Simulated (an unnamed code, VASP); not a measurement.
**Sn2C3: VASP beside the unnamed code**

```xyz
10
Lattice="4.2401 0.0000 0.0000 -2.1200 3.6720 0.0000 0.0000 0.0000 14.4031" Properties=species:S:1:pos:R:3 pbc="T T T"
Sn    0.0000    0.0000   10.0630
Sn    2.1200    1.2240    8.1837
Sn    0.0000    0.0000    4.3401
Sn    0.0000    2.4480    6.2194
C     2.8267    0.0000    0.0000
C     1.4134    2.4480    0.0000
C     2.8267    2.4480    0.0000
C     0.7067    1.2240    0.0000
C     3.5334    1.2240    0.0000
C     1.4133    0.0000    0.0000
```

Alike in both runs: task single point; functional PBE; k mesh 6 × 6 × 2; occupations gaussian, width 0.2 eV; no spin polarisation.

|  | VASP | unnamed code |
| --- | --- | --- |
| version | VASP 6.6.1 | unnamed code |
| potentials or method | VASP PAW PBE potentials, release 64 (Sn_d, C) | scalar-relativistic, plane waves, PAW |
| plane-wave cutoff (eV) | 520 | 420 |
| valence electrons in the cell | 80 | 80 |

```csv
,VASP,unnamed code,unnamed code less VASP
gap on the k mesh at the Fermi level (eV),none,none,-
pressure (GPa),0.0,-0.1,-0.08
"traceless stress, the component that is largest in VASP (GPa)",-0.16,-0.02,+0.131
rms of the force components (eV/Å),0.063,0.062,-0.0004
```

Atom by atom the forces differ by 0.001 eV/Å (rms over components). A gap of «none» marks a metal or a gap that the smearing closes.

Time and hardware:

|  | VASP | unnamed code |
| --- | --- | --- |
| wall time | not given | 21 s |
| run on | 1 core | 1 thread |
| processor | Intel Xeon Platinum 8488C (Sapphire Rapids) | Intel Xeon at 2.5 GHz (Skylake/Cascade Lake) |
| launch command | `mpirun -np 1 vasp_std > vasp.out` | `dft run input.yaml --threads 1 --pin off --max-ram 2560MiB --backend cpu --events-out ev --progress --plain --runs-dir out` |

Each run was timed once on a host shared with other jobs, which can slow it. A time includes anything else that the run computed. The unnamed code was a development build.
